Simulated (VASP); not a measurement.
# Ni (P6_3/mmc) in VASP: further runs

Runs on Ni. Level: LDA. Tasks: single point.

All numbers are computed with VASP 6.6.1; they aren't measurements. Logs are shortened: lines on timing, memory, paths and dates and some standing lists are left out, and cuts for length are marked.

## Step 1: The cell of the first run

Symmetry: P6_3/mmc, No. 194, hexagonal system. The conventional cell has a = 2.511 Å, b = 2.511 Å, c = 8.234 Å, α = 90.00°, β = 90.00°, γ = 120.00°. Within 3.3 Å of Ni (site symmetry -3m) lie 12 Ni at 2.51 to 2.52 Å. Within 3.3 Å of Ni (site symmetry -6m2) lie 12 Ni at 2.51 to 2.52 Å.

This isn't the form of Ni at room conditions, which is fcc.

## Step 2: Single point, LDA, collinear spin, ferromagnetic start (11.24 Å³/atom)

Input file INCAR:

```
SYSTEM = Ni
PREC = Accurate
ENCUT = 520
EDIFF = 1E-6
ISMEAR = -1
SIGMA = 0.05
LREAL = .False.
LASPH = .True.
NELM = 150
ALGO = Normal
ISIF = 2
LWAVE = .False.
LCHARG = .True.
ISPIN = 2
MAGMOM = 0.616 0.616 0.63 0.63
LORBIT = 11
LMAXMIX = 4
GGA = CA
LELF = .True.
LVHAR = .True.
NBANDS = 32
```

Input file KPOINTS:

```
Automatic mesh
0
Gamma
  17 17 5
  0 0 0
```

Input file POSCAR:

```
Ni
1.0
    2.5113836210      0.0000000000      0.0000000000
   -1.2556918105      2.1749220144      0.0000000000
    0.0000000000      0.0000000000      8.2338599587
Ni
4
Direct
    1.0000000000      1.0000000000      0.0000000000
    1.0000000000      1.0000000000      0.5000000000
    0.3333333333      0.6666666667      0.2500000000
    0.6666666667      0.3333333333      0.7500000000
```

Potentials or basis: VASP PAW LDA potentials, release 64 (Ni).

Run with:

```
> cat potpaw_LDA.64/Ni/POTCAR > POTCAR
> mpirun -np 1 vasp_std > vasp.out
```

OUTCAR:

```text
SYSTEM = Ni
   PREC = Accurate
   ENCUT = 520
   EDIFF = 1E-6
   ISMEAR = -1
   LREAL = .False.
   LASPH = .True.
   NELM = 150
   ISIF = 2
   ISPIN = 2
   LORBIT = 11
   GGA = CA

 ion  position               nearest neighbor table
   1  0.000  0.000  0.000-   3 2.52   4 2.52   3 2.52   4 2.52   4 2.52   3 2.52
   2  0.000  0.000  0.500-   3 2.52   4 2.52   3 2.52   4 2.52   4 2.52   3 2.52
   3  0.333  0.667  0.250-   1 2.52   2 2.52   1 2.52   2 2.52   1 2.52   2 2.52
   4  0.667  0.333  0.750-   1 2.52   2 2.52   1 2.52   2 2.52   1 2.52   2 2.52

  LATTYP: Found a hexagonal cell.
 ALAT       =     2.5113836210
 C/A-ratio  =     3.2786149793

  Lattice vectors:

 A1 = (   2.5113836210,   0.0000000000,   0.0000000000)
 A2 = (  -1.2556918105,   2.1749220144,   0.0000000000)
 A3 = (   0.0000000000,   0.0000000000,   8.2338599587)

Analysis of symmetry for initial positions (statically):
=====================================================================
 Subroutine PRICEL returns:
 Original cell was already a primitive cell.

 Routine SETGRP: Setting up the symmetry group for a
 hexagonal supercell.

 Subroutine GETGRP returns: Found 24 space group operations
 (whereof 12 operations were pure point group operations)
 out of a pool of 24 trial point group operations.

The static configuration has the point symmetry D_3d.
 The point group associated with its full space group is D_6h.

Analysis of symmetry for dynamics (positions and initial velocities):
=====================================================================
 Subroutine PRICEL returns:
 Original cell was already a primitive cell.

 Routine SETGRP: Setting up the symmetry group for a
 hexagonal supercell.

 Subroutine GETGRP returns: Found 24 space group operations
 (whereof 12 operations were pure point group operations)
 out of a pool of 24 trial point group operations.

The dynamic configuration has the point symmetry D_3d.
 The point group associated with its full space group is D_6h.

Analysis of structural, dynamic, and magnetic symmetry:
=====================================================================
 Subroutine PRICEL returns:
 Original cell was already a primitive cell.

 Routine SETGRP: Setting up the symmetry group for a
 hexagonal supercell.

 Subroutine GETGRP returns: Found 24 space group operations
 (whereof 12 operations were pure point group operations)
 out of a pool of 24 trial point group operations.

The overall configuration has the point symmetry D_3d.
 The point group associated with its full space group is D_6h.

[... 128 lines left out ...]
   LHFCALC =     F    Hartree Fock is set to
   AEXX    =    0.0000 exact exchange contribution
   IVDW    =     0    specifies the selected vdW correction
   LEPSILON=     F    determine dielectric tensor
   LRPA    =     F    only Hartree local field effects (RPA)
 spin polarized calculation
  energy-cutoff  :      520.00
  volume of cell :       44.97
 maximum number of plane-waves:      1237
 NGX is ok and might be reduce to    20
   NGX =  9   NGY =  9   NGZ = 31

 number of electron      40.0000023 magnetization       2.4464050

 Free energy of the ion-electron system (eV)
  ---------------------------------------------------
  ext. energy  EPLUGINS =         0.00000000
  ---------------------------------------------------
  free energy    TOTEN  =       -25.93674127 eV

  energy without entropy =      -25.86903011  energy(sigma->0) =      -25.90288569

 E-fermi :   8.5738     XC(G=0): -13.4177

 val. band max:        8.5729991903   @ k =   0.4118   0.1765   0.0000
 cond. band min:       8.5745462869   @ k =   0.0588   0.0588   0.4000
 fundamental gap:      0.0015470966
 Fermi energy:         8.5737764050

 spin component 1

 k-point     1 :       0.0000    0.0000    0.0000
  band No.  band energies     occupation
      1      -0.1918      1.00000
      2       1.9790      1.00000
      3       1.9835      1.00000
      4       3.9528      1.00000
      5       5.9780      1.00000
      6       6.0201      1.00000
[... 829 lines left out ...]
     31      22.9621      0.00000
     32      24.8618      0.00000

 [... further k-points ...]

 spin component 2

 k-point     1 :       0.0000    0.0000    0.0000
  band No.  band energies     occupation
      1      -0.1534      1.00000
      2       2.0407      1.00000
      3       2.0426      1.00000
      4       4.3298      1.00000
      5       6.5297      1.00000
      6       6.5464      1.00000
[... 829 lines left out ...]
     31      23.1074      0.00000
     32      24.9915      0.00000

 [... further k-points ...]

------------------------ aborting loop because EDIFF is reached ----------------------------------------

  FORCE on cell =-STRESS in cart. coord.  units (eV):
  Direction    XX          YY          ZZ          XY          YZ          ZX
  --------------------------------------------------------------------------------------
  -------------------------------------------------------------------------------------
  Total       -6.0023137     -6.0023137     -6.0858532      0.0000000      0.0000000      0.0000000
  in kB     -213.8302026   -213.8302026   -216.8062671      0.0000000      0.0000000      0.0000000
  external PRESSURE =    -214.8222241 kB  Pullay stress =       0.0000000 kB

 VOLUME and BASIS-vectors are now :
 -----------------------------------------------------------------------------
  energy-cutoff  :      520.00
  volume of cell :       44.97
      direct lattice vectors                 reciprocal lattice vectors
     2.511383621  0.000000000  0.000000000     0.398186877  0.229893300  0.000000000
    -1.255691810  2.174922014  0.000000000     0.000000000  0.459786601  0.000000000
     0.000000000  0.000000000  8.233859959     0.000000000  0.000000000  0.121449722

 POSITION                                       TOTAL-FORCE (eV/Angst)
 -----------------------------------------------------------------------------------
      0.00000      0.00000      0.00000         0.000000      0.000000      0.000000
      0.00000      0.00000      4.11693         0.000000      0.000000      0.000000
     -0.00000      1.44995      2.05846         0.000000      0.000000      0.000000
      1.25569      0.72497      6.17539        -0.000000     -0.000000     -0.000000
 -----------------------------------------------------------------------------------
    total drift:                                0.000000     -0.000000      0.000000

  FREE ENERGIE OF THE ION-ELECTRON SYSTEM (eV)
  ---------------------------------------------------
  free  energy   TOTEN  =       -25.9367412712 eV

  energy  without entropy=      -25.8690301066  energy(sigma->0) =      -25.90288569

 total charge

# of ion       s       p       d       tot
------------------------------------------
    1        0.485   0.466   8.314   9.265
    2        0.485   0.466   8.314   9.265
    3        0.485   0.467   8.312   9.265
    4        0.485   0.467   8.312   9.265
--------------------------------------------------
tot          1.941   1.867  33.252  37.060

 magnetization (x)

# of ion       s       p       d       tot
------------------------------------------
    1       -0.005  -0.019   0.638   0.614
    2       -0.005  -0.019   0.638   0.614
    3       -0.004  -0.019   0.647   0.624
    4       -0.004  -0.019   0.647   0.624
--------------------------------------------------
tot         -0.018  -0.074   2.568   2.476
```

OSZICAR:

```text
N       E                     dE             d eps       ncg     rms          rms(c)
DAV:   1     0.252747737772E+03    0.25275E+03   -0.17185E+04 13072   0.177E+03
DAV:   2    -0.125504345407E+02   -0.26530E+03   -0.25013E+03 12696   0.322E+02
DAV:   3    -0.300784569468E+02   -0.17528E+02   -0.16752E+02 14432   0.107E+02
DAV:   4    -0.303853058641E+02   -0.30685E+00   -0.30648E+00 14480   0.146E+01
DAV:   5    -0.303956812915E+02   -0.10375E-01   -0.10375E-01 16368   0.209E+00    0.199E+01
DAV:   6    -0.276498655362E+02    0.27458E+01   -0.27878E+01 14384   0.818E+01    0.135E+01
DAV:   7    -0.260751865572E+02    0.15747E+01   -0.63328E+00 14416   0.383E+01    0.633E+00
DAV:   8    -0.275644035112E+02   -0.14892E+01   -0.92703E+00 15456   0.563E+01    0.180E+01
DAV:   9    -0.259252638575E+02    0.16391E+01   -0.25738E+00 15544   0.366E+01    0.174E+00
DAV:  10    -0.259385799973E+02   -0.13316E-01   -0.13356E-01 14096   0.328E+00    0.769E-01
DAV:  11    -0.259383959079E+02    0.18409E-03   -0.50170E-03 16416   0.653E-01    0.576E-01
DAV:  12    -0.259371681557E+02    0.12278E-02   -0.16233E-03 18312   0.663E-01    0.222E-01
DAV:  13    -0.259368000918E+02    0.36806E-03   -0.68649E-04 21136   0.385E-01    0.671E-02
DAV:  14    -0.259367674348E+02    0.32657E-04   -0.84194E-05 16488   0.128E-01    0.439E-02
DAV:  15    -0.259367426418E+02    0.24793E-04   -0.16742E-05 17272   0.401E-02    0.248E-02
DAV:  16    -0.259367415862E+02    0.10556E-05   -0.86525E-06 14152   0.542E-02    0.659E-03
DAV:  17    -0.259367412712E+02    0.31497E-06   -0.81397E-07  7776   0.135E-02
   1 F= -.25936741E+02 E0= -.25902886E+02  d E =-.677112E-01  mag=     2.4456
```

Run time: 7.7 min. Hardware: 1 thread of Intel Xeon 8259CL, shared host; peak memory 0.29 GiB.

Results:

| Quantity | Value |
| --- | --- |
| Free energy | -25.9367 eV |
| Pressure | -21.5 GPa |
| Net moment | 2.45 μB per cell |
| Site moments | Ni +0.61, +0.62 (each value once) μB |
| Valence electrons inside the program's atomic spheres | Ni 9.27 |

Stress tensor (GPa, compression positive):
```
-21.38   0.00   0.00
  0.00 -21.38   0.00
  0.00   0.00 -21.68
```

Caveat: the cell stands under tension.

## Step 3: Single point, LDA

This run uses another cell than the first one, of 10.03 Å³/atom.

Input file INCAR:

```
SYSTEM = Ni
PREC = Accurate
ENCUT = 520
EDIFF = 1E-6
ISMEAR = -1
SIGMA = 0.1
LREAL = .False.
LASPH = .True.
NELM = 60
ALGO = Normal
ISIF = 2
LWAVE = .False.
LCHARG = .False.
NBANDS = 28
```

Input file KPOINTS:

```
regular mesh
0
Gamma
  14 14 4
  0 0 0
```

Input file POSCAR:

```
Ni
1.0
    2.4177457299      0.0000000000      0.0000000000
   -1.2088728649      2.0938292220      0.0000000000
    0.0000000000      0.0000000000      7.9214682383
Ni
4
Direct
    0.0000000000      1.0000000000      0.0000000000
    1.0000000000      1.0000000000      0.5000000000
    0.3333333333      0.6666666667      0.2500000000
    0.6666666667      0.3333333333      0.7500000000
```

Potentials or basis: VASP PAW LDA potentials, release 64 (Ni).

Run with:

```
> cat potpaw_LDA.64/Ni/POTCAR > POTCAR
> mpirun -np 1 vasp_std > vasp.out
```

OUTCAR:

```text
SYSTEM = Ni
   PREC = Accurate
   ENCUT = 520
   EDIFF = 1E-6
   ISMEAR = -1
   LREAL = .False.
   LASPH = .True.
   NELM = 60
   ISIF = 2

 ion  position               nearest neighbor table
   1  0.000  0.000  0.000-   3 2.42   4 2.42   3 2.42   4 2.42   4 2.42   3 2.42
   2  0.000  0.000  0.500-   3 2.42   4 2.42   3 2.42   4 2.42   4 2.42   3 2.42
   3  0.333  0.667  0.250-   1 2.42   2 2.42   1 2.42   2 2.42   1 2.42   2 2.42
   4  0.667  0.333  0.750-   1 2.42   2 2.42   1 2.42   2 2.42   1 2.42   2 2.42

  LATTYP: Found a hexagonal cell.
 ALAT       =     2.4177457299
 C/A-ratio  =     3.2763859906

  Lattice vectors:

 A1 = (   2.4177457299,   0.0000000000,   0.0000000000)
 A2 = (  -1.2088728649,   2.0938292220,   0.0000000000)
 A3 = (   0.0000000000,   0.0000000000,   7.9214682383)

Analysis of symmetry for initial positions (statically):
=====================================================================
 Subroutine PRICEL returns:
 Original cell was already a primitive cell.

 Routine SETGRP: Setting up the symmetry group for a
 hexagonal supercell.

 Subroutine GETGRP returns: Found 24 space group operations
[... 170 lines left out ...]

 E-fermi :  10.1350     XC(G=0): -14.1032

 val. band max:       10.1341646655   @ k =   0.5000  -0.0000   0.0000
 cond. band min:      10.1353025618   @ k =   0.2857   0.1429   0.0000
 fundamental gap:      0.0011378964
 Fermi energy:        10.1350306656

 k-point     1 :       0.0000    0.0000    0.0000
  band No.  band energies     occupation
      1       0.7007      2.00000
      2       3.0549      2.00000
      3       3.0552      2.00000
      4       5.1794      2.00000
      5       7.5680      2.00000
      6       7.6007      2.00000
[... 733 lines left out ...]
     27      18.5287      0.00000
     28      19.7993      0.00000

 [... further k-points ...]

------------------------ aborting loop because EDIFF is reached ----------------------------------------

  FORCE on cell =-STRESS in cart. coord.  units (eV):
  Direction    XX          YY          ZZ          XY          YZ          ZX
  --------------------------------------------------------------------------------------
  -------------------------------------------------------------------------------------
  Total       -0.0282049     -0.0282049     -0.0351135     -0.0000000      0.0000000      0.0000000
  in kB       -1.1268807     -1.1268807     -1.4028998     -0.0000000      0.0000000      0.0000000
  external PRESSURE =      -1.2188871 kB  Pullay stress =       0.0000000 kB

 VOLUME and BASIS-vectors are now :
 -----------------------------------------------------------------------------
  energy-cutoff  :      520.00
  volume of cell :       40.10
      direct lattice vectors                 reciprocal lattice vectors
     2.417745730  0.000000000  0.000000000     0.413608424  0.238796935  0.000000000
    -1.208872865  2.093829222  0.000000000     0.000000000  0.477593869  0.000000000
     0.000000000  0.000000000  7.921468238     0.000000000  0.000000000  0.126239224

 POSITION                                       TOTAL-FORCE (eV/Angst)
 -----------------------------------------------------------------------------------
      0.00000      0.00000      0.00000        -0.000000      0.000000      0.000000
      0.00000      0.00000      3.96073        -0.000000      0.000000      0.000000
     -0.00000      1.39589      1.98037         0.000000     -0.000000     -0.000000
      1.20887      0.69794      5.94110        -0.000000      0.000000     -0.000000
 -----------------------------------------------------------------------------------
    total drift:                                0.000000     -0.000000      0.000000

  FREE ENERGIE OF THE ION-ELECTRON SYSTEM (eV)
  ---------------------------------------------------
  free  energy   TOTEN  =       -26.3187970180 eV

  energy  without entropy=      -25.9782915558  energy(sigma->0) =      -26.14854429
```

OSZICAR:

```text
N       E                     dE             d eps       ncg     rms          rms(c)
DAV:   1     0.252733481436E+03    0.25273E+03   -0.17978E+04  4176   0.211E+03
DAV:   2    -0.153720060641E+02   -0.26811E+03   -0.25709E+03  4036   0.358E+02
DAV:   3    -0.305696762556E+02   -0.15198E+02   -0.14636E+02  4316   0.116E+02
DAV:   4    -0.308124309155E+02   -0.24275E+00   -0.24248E+00  4464   0.151E+01
DAV:   5    -0.308205250710E+02   -0.80942E-02   -0.80938E-02  5028   0.220E+00    0.217E+01
DAV:   6    -0.275464237236E+02    0.32741E+01   -0.30795E+01  4332   0.880E+01    0.113E+01
DAV:   7    -0.267808776905E+02    0.76555E+00   -0.78430E+00  4480   0.489E+01    0.107E+01
DAV:   8    -0.272739337429E+02   -0.49306E+00   -0.10600E+01  4636   0.622E+01    0.130E+01
DAV:   9    -0.263227732505E+02    0.95116E+00   -0.23497E+00  4936   0.322E+01    0.103E+00
DAV:  10    -0.263218104527E+02    0.96280E-03   -0.12235E-01  4432   0.368E+00    0.558E-01
DAV:  11    -0.263198385787E+02    0.19719E-02   -0.45350E-03  5052   0.803E-01    0.322E-01
DAV:  12    -0.263191173688E+02    0.72121E-03   -0.44456E-04  4816   0.251E-01    0.199E-01
DAV:  13    -0.263188126332E+02    0.30474E-03   -0.40687E-04  4804   0.327E-01    0.434E-02
DAV:  14    -0.263187978309E+02    0.14802E-04   -0.87637E-05  4840   0.113E-01    0.119E-02
DAV:  15    -0.263187972197E+02    0.61121E-06   -0.13503E-05  4212   0.584E-02    0.859E-03
DAV:  16    -0.263187970180E+02    0.20172E-06   -0.20668E-06  2232   0.240E-02
   1 F= -.26318797E+02 E0= -.26148544E+02  d E =-.340505E+00
```

Wall time 67 s (1 thread of Intel Xeon Platinum 8259CL at 2.50GHz (Skylake/Cascade Lake), shared host); peak memory 0.17 GiB.

Results:

| Quantity | Value |
| --- | --- |
| Free energy | -26.3188 eV |
| Pressure | -0.1 GPa |
| Band gap on the k mesh | zero (bands 20 and 21 overlap by 0.63 eV) |

Caveat: the run has no spin polarisation. Spin polarisation is off, so any magnetic state and its effect on volume and gap are missing.

## Step 4: Single point, LDA (8.82 Å³/atom)

This run uses another cell than the first one, of 8.82 Å³/atom.

Input file INCAR:

```
ALGO = Normal ; EDIFF = 1E-6
ENCUT = 520 ; GGA = CA
ISIF = 2 ; ISMEAR = -1
LASPH = T ; LCHARG = F
LREAL = F ; LWAVE = F
NBANDS = 28 ; NELM = 60
PREC = Accurate ; SIGMA = 0.1
```

Input file KPOINTS:

```
k-points
0
Gamma
  17 17 5
```

Input file POSCAR:

```
Ni
1.0
    2.3168869799      0.0000000000      0.0000000000
   -1.1584434899      2.0064829823      0.0000000000
    0.0000000000      0.0000000000      7.5910160428
Ni
4
Direct
    0.0000000000      1.0000000000      0.0000000000
    1.0000000000      1.0000000000      0.5000000000
    0.3333333333      0.6666666667      0.2500000000
    0.6666666667      0.3333333333      0.7500000000
```

Run with:

```
> cat potpaw_LDA.64/Ni/POTCAR > POTCAR
> mpirun -np 1 vasp_std > vasp.out
```

It took 90 s on 1 thread of Intel Xeon Platinum 8259CL at 2.50GHz (Skylake/Cascade Lake), shared host; peak memory 0.18 GiB.

The run converged. Its results:

- Free energy: -25.7379 eV
- Pressure: 43.8 GPa
- Band gap on the k mesh: zero (bands 20 and 21 overlap by 0.78 eV)

Levels at points of the mesh, in eV from the Fermi level:
| k point | band 18 | band 19 | band 20 | band 21 | band 22 | band 23 |
| --- | --- | --- | --- | --- | --- | --- |
| (0.00, 0.00, 0.00) | -0.91 | -0.91 | -0.59 | -0.59 | -0.58 | -0.10 |

Caveat: the cell stands under pressure; the run has no spin polarisation. Spin polarisation is off, so any magnetic state and its effect on volume and gap are missing.

## Step 5: Summary

| spin | cell | k mesh | smearing | gap on the mesh (eV) | pressure (GPa) |
| --- | --- | --- | --- | --- | --- |
| collinear, ferromagnetic start | a = 2.511, b = 2.511, c = 8.234 Å, angles 90.0, 90.0, 120.0°, 4 atoms | 17 × 17 × 5 | fermi-dirac 0.05 eV | none | -21.5 |
| off | a = 2.418, b = 2.418, c = 7.921 Å, angles 90.0, 90.0, 120.0°, 4 atoms | 14 × 14 × 4 | fermi-dirac 0.1 eV | none | -0.1 |
| off | a = 2.317, b = 2.317, c = 7.591 Å, angles 90.0, 90.0, 120.0°, 4 atoms | 17 × 17 × 5 | fermi-dirac 0.1 eV | none | 43.8 |

Alike in all rows: task single point; level LDA; potentials or basis VASP PAW LDA potentials, release 64 (Ni); cutoff (eV) 520.

Caveats: the cell stands under tension (at least some runs); the cell stands under pressure (at least some runs).

Absolute energies hang on the potentials; compare differences alone.
